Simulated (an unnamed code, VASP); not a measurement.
# Two plane-wave programs on C

```
C
1.0
     0.00000    1.77684    1.77684
     1.77684    0.00000    1.77684
     1.77684    1.77684    0.00000
C
2
Direct
  0.00000 0.00000 0.00000
  0.25000 0.25000 0.25000
```

Alike in both runs: task single point; functional PBEsol; k mesh 22 × 22 × 22; occupations gaussian, width 0.05 eV; no spin polarisation.

|  | VASP | unnamed code |
| --- | --- | --- |
| version | VASP 6.6.1 | unnamed code |
| potentials or method | VASP PAW PBE potentials, release 64 (C_h) | scalar-relativistic, plane waves, PAW |
| plane-wave cutoff (eV) | 1300 | 420 |
| valence electrons in the cell | 8 | 8 |

The unnamed code gave:

```
gap on the k mesh at the Fermi level (eV) : 4.03
least direct gap on the mesh (eV)         : 5.57
pressure (GPa)                            : 0.0
```

Problem. Which values does VASP return?

Solution. gap on the k mesh at the Fermi level (eV): 4.03; least direct gap on the mesh (eV): 5.58; pressure (GPa): 0.2.

VASP's potentials were made for PBE, not for PBEsol.

Time and hardware:

|  | VASP | unnamed code |
| --- | --- | --- |
| wall time | not given | 1.6 s |
| run on | 1 core | 1 thread |
| processor | Intel Xeon Platinum 8488C (Sapphire Rapids) | Intel Xeon Platinum 8559C (Emerald Rapids) |
| launch command | `mpirun -np 1 vasp_std > vasp.out` | `dft run input.yaml --threads 1 --pin off --max-ram 2560MiB --backend cpu --events-out ev --progress --plain --runs-dir out` |

Each run was timed once on a shared host, so it is rough. A time includes anything else that the run computed. The unnamed code was a development build.
